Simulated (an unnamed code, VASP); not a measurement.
One calculation of SbAu2, two programs

```xyz
6
Lattice="5.9852 0.0000 0.0000 0.0000 5.9852 0.0000 0.0000 0.0000 5.9852" Properties=species:S:1:pos:R:3 pbc="T T T"
Sb    0.0000    0.0000    0.0000
Sb    2.9926    2.9926    2.9926
Au    1.4963    1.4963    1.4963
Au    1.4963    4.4889    4.4889
Au    4.4889    4.4889    1.4963
Au    4.4889    1.4963    4.4889
```

Alike in both runs: functional PBE; k mesh 4 × 4 × 4; occupations gaussian, width 0.1 eV; no spin polarisation.

The unnamed code relaxed the structure, and its values are those at the end. VASP's run is a single point on that final structure, the one shown.

```csv
,VASP,unnamed code
version,VASP 6.6.1,unnamed code
potentials or method,"VASP PAW PBE potentials, release 64 (Sb, Au)","scalar-relativistic, plane waves, PAW"
plane-wave cutoff (eV),520,420
valence electrons in the cell,54,106
```

|  | VASP | unnamed code | unnamed code less VASP |
| --- | --- | --- | --- |
| gap on the k mesh at the Fermi level (eV) | none | none | - |
| pressure (GPa) | 0.1 | 0.3 | +0.13 |

A gap of «none» marks a metal or a gap that the smearing closes. With one functional, cell and mesh, what is left measures potentials, basis and numerics. VASP's potentials hold 54 valence electrons a cell and the unnamed code's 106, so a difference there can come from the potentials and not from the codes.

Neither program's run includes spin-orbit coupling.

Run times:

|  | unnamed code | VASP |
| --- | --- | --- |
| wall time | 51 s | not given |
| run on | 1 thread | 1 core |
| processor | Arm Neoverse V2 | AMD EPYC 9R45 (Zen 5) |
| launch command | `dft run input.yaml --threads 1 --pin off --max-ram 2560MiB --backend cpu --events-out ev --progress --plain --runs-dir out` | `mpirun -np 1 vasp_std > vasp.out` |

Each time is that of a single run on a host shared with other jobs, which can slow it. The unnamed code's time covers its whole relaxation, of 8 steps. The unnamed code was a development build. These times show the scale of the cost.
